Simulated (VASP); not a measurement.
# PaS (Fm-3m) in VASP: notebook

The runs below take PaS through single point, with PBEsol.

Program: VASP 6.6.1. These are calculated values, not measurements. Logs are shortened: lines on timing, memory, paths and dates and some standing lists are left out, and cuts for length are marked.

## Step 1: The cell of the first run

It takes space group Fm-3m (No. 225, cubic). The conventional cell has a = 5.673 Å, b = 5.673 Å, c = 5.673 Å, α = 90.00°, β = 90.00°, γ = 90.00°. Pa (site symmetry m-3m) has 6 S at 2.84 Å within 3.7 Å. Within 3.7 Å of S (site symmetry m-3m) lie 6 Pa at 2.84 Å.

## Step 2: Single point, PBEsol, collinear spin (22.82 Å³/atom)

INCAR reads:

```
SYSTEM = PaS
ALGO     = Normal         ! electronic algorithm
EDIFF    = 1E-6           ! SCF threshold, eV
ENCUT    = 500            ! plane-wave cutoff, eV
GGA      = PS             ! functional
GGA_COMPAT= .False.      
ISIF     = 2              ! what is computed and relaxed
ISMEAR   = 0              ! smearing method
ISPIN    = 2              ! spin polarisation
LASPH    = .True.         ! aspherical terms in the spheres
LCHARG   = .False.        ! write CHGCAR
LMAXMIX  = 6              ! l up to which the mixer works
LORBIT   = 11             ! projections on sites
LREAL    = .False.        ! projectors in reciprocal space
LWAVE    = .False.        ! write WAVECAR
MAGMOM   = 0.45 0         ! initial moments
NBANDS   = 20             ! bands
NELM     = 200            ! most SCF steps
PREC     = Accurate       ! precision mode
SIGMA    = 0.05           ! smearing width, eV
```

KPOINTS reads:

```
k-points
0
Gamma
  6 6 6
  0 0 0
```

POSCAR reads:

```
PaS
1.0
    0.0000000000      2.8365652727      2.8365652727
    2.8365652727      0.0000000000      2.8365652727
    2.8365652727      2.8365652727      0.0000000000
Pa S
1 1
Direct
    0.5000000000      0.5000000000      0.5000000000
    0.0000000000      0.0000000000      0.0000000000
```

Potentials or basis: VASP PAW PBE potentials, release 64 (Pa, S).

Started as:

```
cat potpaw_PBE.64/Pa/POTCAR potpaw_PBE.64/S/POTCAR > POTCAR
mpirun -np 1 vasp_std > vasp.out
```

OUTCAR:

```text
SYSTEM = PaS
   EDIFF = 1E-6
   ENCUT = 500
   GGA = PS
   ISIF = 2
   ISMEAR = 0
   ISPIN = 2
   LASPH = .True.
   LORBIT = 11
   LREAL = .False.
   NELM = 200
   PREC = Accurate

 ion  position               nearest neighbor table
   1  0.500  0.500  0.500-   2 2.84   2 2.84   2 2.84   2 2.84   2 2.84   2 2.84
   2  0.000  0.000  0.000-   1 2.84   1 2.84   1 2.84   1 2.84   1 2.84   1 2.84

  LATTYP: Found a face centered cubic cell.
 ALAT       =     5.6731305454

  Lattice vectors:

 A1 = (   0.0000000000,   2.8365652727,   2.8365652727)
 A2 = (   2.8365652727,   0.0000000000,   2.8365652727)
 A3 = (   2.8365652727,   2.8365652727,   0.0000000000)

Analysis of symmetry for initial positions (statically):
=====================================================================
 Subroutine PRICEL returns:
 Original cell was already a primitive cell.

 Routine SETGRP: Setting up the symmetry group for a
 face centered cubic supercell.

 Subroutine GETGRP returns: Found 48 space group operations
 (whereof 48 operations were pure point group operations)
 out of a pool of 48 trial point group operations.

The static configuration has the point symmetry O_h .

Analysis of symmetry for dynamics (positions and initial velocities):
=====================================================================
 Subroutine PRICEL returns:
 Original cell was already a primitive cell.

 Routine SETGRP: Setting up the symmetry group for a
 face centered cubic supercell.

 Subroutine GETGRP returns: Found 48 space group operations
 (whereof 48 operations were pure point group operations)
 out of a pool of 48 trial point group operations.

The dynamic configuration has the point symmetry O_h .

Analysis of structural, dynamic, and magnetic symmetry:
=====================================================================
 Subroutine PRICEL returns:
 Original cell was already a primitive cell.

 Routine SETGRP: Setting up the symmetry group for a
 face centered cubic supercell.

 Subroutine GETGRP returns: Found 48 space group operations
 (whereof 48 operations were pure point group operations)
 out of a pool of 48 trial point group operations.

The overall configuration has the point symmetry O_h .

 Subroutine INISYM returns: Found 48 space group operations
 (whereof 48 operations are pure point group operations),
 and found     1 'primitive' translations

----------------------------------------------------------------------------------------

                                     Primitive cell

  volume of cell :      45.6466

  direct lattice vectors                    reciprocal lattice vectors
     0.000000000  2.836565273  2.836565273    -0.176269520  0.176269520  0.176269520
     2.836565273  0.000000000  2.836565273     0.176269520 -0.176269520  0.176269520
     2.836565273  2.836565273  0.000000000     0.176269520  0.176269520 -0.176269520

  length of vectors
     4.011509079  4.011509079  4.011509079     0.305307765  0.305307765  0.305307765

  position of ions in fractional coordinates (direct lattice)
     0.500000000  0.500000000  0.500000000
     0.000000000  0.000000000  0.000000000

  ion indices of the primitive-cell ions
   primitive index   ion index
                 1           1
                 2           2

----------------------------------------------------------------------------------------

 KPOINTS: k-points

Automatic generation of k-mesh.
 Grid dimensions read from file:
 generate k-points for:    6    6    6

 Generating k-lattice:

  Cartesian coordinates                     Fractional coordinates (reciprocal lattice)
    -0.029378253  0.029378253  0.029378253     0.166666667  0.000000000  0.000000000
     0.029378253 -0.029378253  0.029378253     0.000000000  0.166666667  0.000000000
     0.029378253  0.029378253 -0.029378253     0.000000000  0.000000000  0.166666667

  Length of vectors
     0.050884628  0.050884628  0.050884628

  Shift w.r.t. Gamma in fractional coordinates (k-lattice)
     0.000000000  0.000000000  0.000000000

 Subroutine IBZKPT returns following result:
 ===========================================

 Found     16 irreducible k-points:

 Following reciprocal coordinates:
            Coordinates               Weight
  0.000000  0.000000  0.000000      1.000000
  0.166667  0.000000  0.000000      8.000000
  0.333333  0.000000  0.000000      8.000000
  0.500000  0.000000  0.000000      4.000000
  0.166667  0.166667  0.000000      6.000000
  0.333333  0.166667  0.000000     24.000000
[... 8 lines left out ...]
 -0.333333  0.333333  0.166667     24.000000
 -0.333333  0.500000  0.166667     12.000000
   k-points           NKPTS =     16   k-points in BZ     NKDIM =     16   number of bands    NBANDS=     20
   number of dos      NEDOS =    301   number of ions     NIONS =      2
   total plane-waves  NPLWV =  27000
   dimension x,y,z NGX =    30 NGY =   30 NGZ =   30
   dimension x,y,z NGXF=    60 NGYF=   60 NGZF=   60
   ions per type =               1   1
   NGX,Y,Z   is equivalent  to a cutoff of  12.43, 12.43, 12.43 a.u.
   NGXF,Y,Z  is equivalent  to a cutoff of  24.87, 24.87, 24.87 a.u.
 SYSTEM =  PaS
   PREC   = accura    normal or accurate (medium, high low for compatibility)
   ISTART =      0    job   : 0-new  1-cont  2-samecut
   ICHARG =      2    charge: 1-file 2-atom 10-const
   ISPIN  =      2    spin polarized calculation?
   LNONCOLLINEAR =      F non collinear calculations
   LSORBIT =      F    spin-orbit coupling
   LASPH  =      T    aspherical Exc in radial PAW
   ENCUT  =  500.0 eV  36.75 Ry    6.06 a.u.   7.31  7.31  7.31*2*pi/ulx,y,z
   NELM   =    200;   NELMIN=  2; NELMDL= -5     # of ELM steps
   EDIFF  = 0.1E-05   stopping-criterion for ELM
   LREAL  =      F    real-space projection
   EDIFFG = 0.1E-04   stopping-criterion for IOM
   NSW    =      0    number of steps for IOM
   IBRION =     -1    ionic relax: 0-MD 1-quasi-New 2-CG
   NFREE  =      0    steps in history (QN), initial steepest desc. (CG)
   ISIF   =      2    stress and relaxation
   ISYM   =      2    0-nonsym 1-usesym 2-fastsym
   POTIM  = 0.5000    time-step for ionic-motion
   TEBEG  =    0.0;   TEEND  =   0.0 temperature during run
   PSTRESS=    0.0 pullay stress
   NELECT =      19.0000    total number of electrons
   NUPDOWN=      -1.0000    fix difference up-down
   EMIN   =  10.00;   EMAX   =-10.00  energy-range for DOS
[... 5 lines left out ...]
     AMIX     =   0.40;   BMIX     =  1.00
     AMIX_MAG =   1.60;   BMIX_MAG =  1.00
  volume/ion in A,a.u.               =      22.82       154.02
  Fermi-wavevector in a.u.,A,eV,Ry     =   1.222334  2.309876 20.328473  1.494101
  Thomas-Fermi vector in A             =   2.357485
   LORBIT       =     11    0 simple, 1 ext, 2 COOP (PROOUT), +10 PAW based schemes
   GGA     = PS    functional components
   LHFCALC =     F    Hartree Fock is set to
   AEXX    =    0.0000 exact exchange contribution
   IVDW    =     0    specifies the selected vdW correction
   LEPSILON=     F    determine dielectric tensor
   LRPA    =     F    only Hartree local field effects (RPA)
 spin polarized calculation
 Gauss-broadening in eV      SIGMA  =   0.05
  energy-cutoff  :      500.00
  volume of cell :       45.65
 maximum number of plane-waves:      1173
 NGX is ok and might be reduce to    30
   NGX = 15   NGY = 15   NGZ = 15

 number of electron      19.0000002 magnetization       0.4865716

 Free energy of the ion-electron system (eV)
  ---------------------------------------------------
  ext. energy  EPLUGINS =         0.00000000
  ---------------------------------------------------
  free energy    TOTEN  =       -17.71973789 eV

  energy without entropy =      -17.71519405  energy(sigma->0) =      -17.71746597

 E-fermi :  10.2569     XC(G=0): -11.2148

 val. band max:       10.2248547386   @ k =   0.1667   0.1667   0.0000
 cond. band min:      10.2590171759   @ k =   0.5000   0.0000   0.0000
 fundamental gap:      0.0341624373
 Fermi energy:        10.2569201460

 spin component 1

 k-point     1 :       0.0000    0.0000    0.0000
  band No.  band energies     occupation
      1     -32.3525      1.00000
      2      -8.5373      1.00000
      3      -8.5373      1.00000
      4      -8.5373      1.00000
      5      -4.5406      1.00000
      6       6.1638      1.00000
[... 12 lines left out ...]
     19      12.2993      0.00000
     20      12.2993      0.00000
[... 323 lines left out ...]
 k-point    16 :      -0.3333    0.5000    0.1667
  band No.  band energies     occupation
      1     -32.2941      1.00000
      2      -9.2591      1.00000
      3      -9.0122      1.00000
      4      -9.0076      1.00000
      5      -3.7576      1.00000
      6       4.9786      1.00000
[... 12 lines left out ...]
     19      14.6130      0.00000
     20      15.1774      0.00000
 Fermi energy:        10.2569201460

 spin component 2

 k-point     1 :       0.0000    0.0000    0.0000
  band No.  band energies     occupation
      1     -32.1265      1.00000
      2      -8.3531      1.00000
      3      -8.3531      1.00000
      4      -8.3531      1.00000
      5      -4.5234      1.00000
      6       6.2040      1.00000
[... 12 lines left out ...]
     19      12.4701      0.00000
     20      12.4701      0.00000
[... 323 lines left out ...]
 k-point    16 :      -0.3333    0.5000    0.1667
  band No.  band energies     occupation
      1     -32.0675      1.00000
      2      -9.0816      1.00000
      3      -8.8395      1.00000
      4      -8.8278      1.00000
      5      -3.7406      1.00000
      6       5.0279      1.00000
[... 12 lines left out ...]
     19      14.7375      0.00000
     20      15.3327      0.00000

------------------------ aborting loop because EDIFF is reached ----------------------------------------

  FORCE on cell =-STRESS in cart. coord.  units (eV):
  Direction    XX          YY          ZZ          XY          YZ          ZX
  --------------------------------------------------------------------------------------
  -------------------------------------------------------------------------------------
  Total       -4.1179740     -4.1179740     -4.1179740      0.0000000      0.0000000      0.0000000
  in kB     -144.5392641   -144.5392641   -144.5392641      0.0000000      0.0000000      0.0000000
  external PRESSURE =    -144.5392641 kB  Pullay stress =       0.0000000 kB

 VOLUME and BASIS-vectors are now :
 -----------------------------------------------------------------------------
  energy-cutoff  :      500.00
  volume of cell :       45.65
      direct lattice vectors                 reciprocal lattice vectors
     0.000000000  2.836565273  2.836565273    -0.176269520  0.176269520  0.176269520
     2.836565273  0.000000000  2.836565273     0.176269520 -0.176269520  0.176269520
     2.836565273  2.836565273  0.000000000     0.176269520  0.176269520 -0.176269520

 POSITION                                       TOTAL-FORCE (eV/Angst)
 -----------------------------------------------------------------------------------
      2.83657      2.83657      2.83657        -0.000000      0.000000     -0.000000
      0.00000      0.00000      0.00000         0.000000     -0.000000      0.000000
 -----------------------------------------------------------------------------------
    total drift:                               -0.000000     -0.000000      0.000000

  FREE ENERGIE OF THE ION-ELECTRON SYSTEM (eV)
  ---------------------------------------------------
  free  energy   TOTEN  =       -17.7197378868 eV

  energy  without entropy=      -17.7151940488  energy(sigma->0) =      -17.71746597

 total charge

# of ion       s       p       d       f       tot
--------------------------------------------------
    1        2.105   5.881   1.147   1.425  10.558
    2        1.311   2.378   0.000   0.000   3.689
--------------------------------------------------
tot          3.416   8.259   1.147   1.425  14.247

 magnetization (x)

# of ion       s       p       d       f       tot
--------------------------------------------------
    1        0.003   0.007   0.034   0.370   0.414
    2       -0.002  -0.013   0.000   0.000  -0.014
--------------------------------------------------
tot          0.002  -0.006   0.034   0.370   0.400
```

Run time: 75 s. Hardware: 1 thread of Intel Xeon 8259CL, shared host; peak memory 0.21 GiB.

What came out:

* Free energy: -17.7197 eV
* Pressure: -14.5 GPa
* Net moment: 0.49 μB per cell
* Site moments: Pa +0.41; S -0.01 μB
* Valence electrons inside the program's atomic spheres: Pa 10.56; S 3.69

Levels at points of the mesh, in eV from the Fermi level:
Spin up:
| k point | band 6 | band 7 | band 8 | band 9 | band 10 | band 11 | band 12 | band 13 | band 14 | band 15 |
| --- | --- | --- | --- | --- | --- | --- | --- | --- | --- | --- |
| (0.00, 0.00, 0.00) | -4.09 | -4.09 | -4.09 | -0.49 | -0.49 | -0.49 | -0.18 | 0.63 | 0.63 | 0.72 |
| (0.50, 0.00, 0.00) | -6.97 | -5.54 | -5.54 | -0.28 | 0.00 | 0.00 | 0.61 | 0.61 | 0.90 | 0.99 |
| (0.50, 0.50, 0.00) | -3.95 | -3.92 | -3.92 | -2.79 | 0.28 | 0.35 | 0.53 | 0.53 | 0.88 | 1.64 |
Spin down:
```
           k point  band 7  band 8  band 9  band 10  band 11  band 12
(0.00, 0.00, 0.00)   -4.05   -4.05   -0.35    -0.35    -0.35    -0.04
(0.50, 0.00, 0.00)   -5.49   -5.49   -0.12     0.24     0.24     0.81
(0.50, 0.50, 0.00)   -3.87   -3.87   -2.67     0.53     0.54     0.76
```

Caveat: the cell stands under tension; a moment this small can come from the mesh or the smearing; the PAW data sets were made with another functional, which shifts forces and pressure a little; spin-orbit coupling is left out, which moves the levels of the heavy elements.

## Step 3: Single point, PBEsol, collinear spin (24.02 Å³/atom)

This run uses another cell than the first one, of 24.02 Å³/atom.

INCAR reads:

```
PREC = Accurate
ENCUT = 500
EDIFF = 1E-6
ISMEAR = 0
SIGMA = 0.05
LREAL = F
LASPH = T
NELM = 200
ALGO = Normal
ISIF = 2
LWAVE = F
LCHARG = T
ISPIN = 2
MAGMOM = 0.63 0
LORBIT = 11
LMAXMIX = 6
GGA = PS
LELF = T
LVHAR = T
NBANDS = 20
GGA_COMPAT = F
```

KPOINTS reads:

```
regular mesh
0
Gamma
  6 6 6
```

POSCAR reads:

```
PaS
1.0
    0.0000000000      2.8854811833      2.8854811833
    2.8854811833      0.0000000000      2.8854811833
    2.8854811833      2.8854811833      0.0000000000
Pa S
1 1
Direct
    0.5000000000      0.5000000000      0.5000000000
    0.0000000000      0.0000000000      0.0000000000
```

Potentials or basis: VASP PAW PBE potentials, release 64 (Pa, S).

Started as:

```
cat potpaw_PBE.64/Pa/POTCAR potpaw_PBE.64/S/POTCAR > POTCAR
mpirun -np 1 vasp_std > vasp.out
```

It took 79 s on 1 thread of Intel Xeon 8259CL, shared host; peak memory 0.21 GiB.

Results (log left out):

```
Free energy                                           : -17.4754 eV
Pressure                                              : -18.0 GPa
Net moment                                            : 0.50 μB per cell
Site moments                                          : Pa +0.43; S -0.01 μB
Valence electrons inside the program's atomic spheres : Pa 10.47; S 3.67
```

Levels at points of the mesh, in eV from the Fermi level:
Spin up:
| k point | band 7 | band 8 | band 9 | band 10 | band 11 | band 12 | band 13 | band 14 |
| --- | --- | --- | --- | --- | --- | --- | --- | --- |
| (0.00, 0.00, 0.00) | -4.00 | -4.00 | -0.40 | -0.40 | -0.40 | -0.16 | 0.40 | 0.66 |
| (0.50, 0.00, 0.00) | -5.35 | -5.35 | -0.26 | 0.00 | 0.00 | 0.54 | 0.54 | 0.80 |
| (0.50, 0.50, 0.00) | -3.90 | -3.90 | -2.59 | 0.24 | 0.30 | 0.47 | 0.47 | 0.78 |
Spin down:
```tsv
k point	band 5	band 6	band 7	band 8	band 9	band 10	band 11	band 12	band 13	band 14
(0.00, 0.00, 0.00)	-14.61	-3.96	-3.96	-3.96	-0.27	-0.27	-0.27	-0.02	0.51	0.77
(0.50, 0.00, 0.00)	-12.91	-6.69	-5.31	-5.31	-0.10	0.24	0.24	0.75	0.75	0.98
(0.50, 0.50, 0.00)	-14.31	-4.00	-3.86	-3.86	-2.47	0.50	0.52	0.71	0.71	0.94
```

Caveat: the cell stands under tension; a moment this small can come from the mesh or the smearing; the PAW data sets were made with another functional, which shifts forces and pressure a little; spin-orbit coupling is left out, which moves the levels of the heavy elements.

[end of part 1 of 2]
